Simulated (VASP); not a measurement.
A run of VASP 6.6.1:

The input INCAR:

```
PREC = Accurate
ENCUT = 520
EDIFF = 1E-7
ISMEAR = 0
SIGMA = 0.05
LREAL = F
LASPH = T
NELM = 100
ALGO = Normal
ISIF = 2
LWAVE = F
LCHARG = T
GGA = PS
LELF = T
LVHAR = T
NBANDS = 35
```

Contents of KPOINTS:

```
Automatic mesh
0
Gamma
  6 6 8
```

File POSCAR:

```
SnO2
1.0
    4.6495062336      0.0000000000      0.0000000000
    0.0000000000      4.6495062336      0.0000000000
    0.0000000000      0.0000000000      3.1310849569
Sn O
2 4
Direct
    0.0000000000      0.0000000000      0.0000000000
    0.5000000000      0.5000000000      0.5000000000
    0.2767458494      0.3358502854      0.0000000000
    0.2232541506      0.8358502854      0.5000000000
    0.7232541506      0.6641497146      0.0000000000
    0.7767458494      0.1641497146      0.5000000000
```

Potentials or basis: VASP PAW PBE potentials, release 64 (Sn_d, O).

Run with:

```console
$ cat potpaw_PBE.64/Sn_d/POTCAR potpaw_PBE.64/O/POTCAR > POTCAR
$ mpirun -np 1 vasp_std > vasp.out
```

Hardware: 1 thread of Intel(R) Xeon(R) Platinum 8259CL CPU @ 2.50GHz (Skylake/Cascade Lake) (shared host).

**Question.** How long does it take, and how much memory?

**Answer.** It took 2.7 min on 1 thread of Intel(R) Xeon(R) Platinum 8259CL CPU @ 2.50GHz (Skylake/Cascade Lake), on a shared host, peak memory 0.27 GiB. Counts: scf iterations 15, k points 80.
